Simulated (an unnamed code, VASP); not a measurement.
**Two plane-wave programs on P**

```xyz
8
Lattice="-3.3104 0.0000 0.0000 0.0000 0.0000 -4.5578 -0.6621 -11.2854 0.0000" Properties=species:S:1:pos:R:3 pbc="T T T"
P     0.0000   -9.5257   -0.3932
P    -1.6552   -3.8830   -0.3932
P     0.0000   -3.8830   -1.8856
P    -1.6552   -9.5257   -1.8856
P     0.0000   -7.4024   -4.1645
P    -1.6552   -1.7597   -4.1645
P     0.0000   -1.7597   -2.6721
P    -1.6552   -7.4024   -2.6721
```

Alike in both runs: task single point; functional PBE; k mesh 10 × 7 × 3; occupations gaussian, width 0.03 eV; no spin polarisation.

|  | VASP | unnamed code |
| --- | --- | --- |
| version | VASP 6.6.1 | unnamed code |
| potentials or method | VASP PAW PBE potentials, release 64 (P) | scalar-relativistic, plane waves, PAW |
| plane-wave cutoff (eV) | 520 | 420 |
| valence electrons in the cell | 40 | 40 |

The unnamed code gave:

| Property | Result |
| --- | --- |
| gap on the k mesh at the Fermi level (eV) | 0.09 |
| least direct gap on the mesh (eV) | 0.09 |
| pressure (GPa) | 0.1 |
| traceless stress, the component that is largest in VASP (GPa) | -0.22 |
| rms of the force components (eV/Å) | 0.011 |

**Question.** Estimate VASP's values.

**Answer.** gap on the k mesh at the Fermi level (eV): 0.11; least direct gap on the mesh (eV): 0.11; pressure (GPa): -0.2; traceless stress, the component that is largest in VASP (GPa): -0.22; rms of the force components (eV/Å): 0.032.

Atom by atom the forces differ by 0.030 eV/Å (rms over components).

Cost of the runs:

|  | VASP | unnamed code |
| --- | --- | --- |
| wall time | not given | 14 s |
| run on | 1 core | 2 threads |
| processor | Intel Xeon 8259CL | Intel Xeon Platinum 8259CL (Skylake/Cascade Lake) |
| launch command | `mpirun -np 1 vasp_std > vasp.out` | `dft run input.yaml --threads 2 --pin off --max-ram 5120MiB --backend cpu --events-out ev --progress --plain --runs-dir out` |

Each run was timed once on a host shared with other jobs, which can slow it. A time includes anything else that the run computed. The unnamed code was a development build. These times show the scale of the cost.
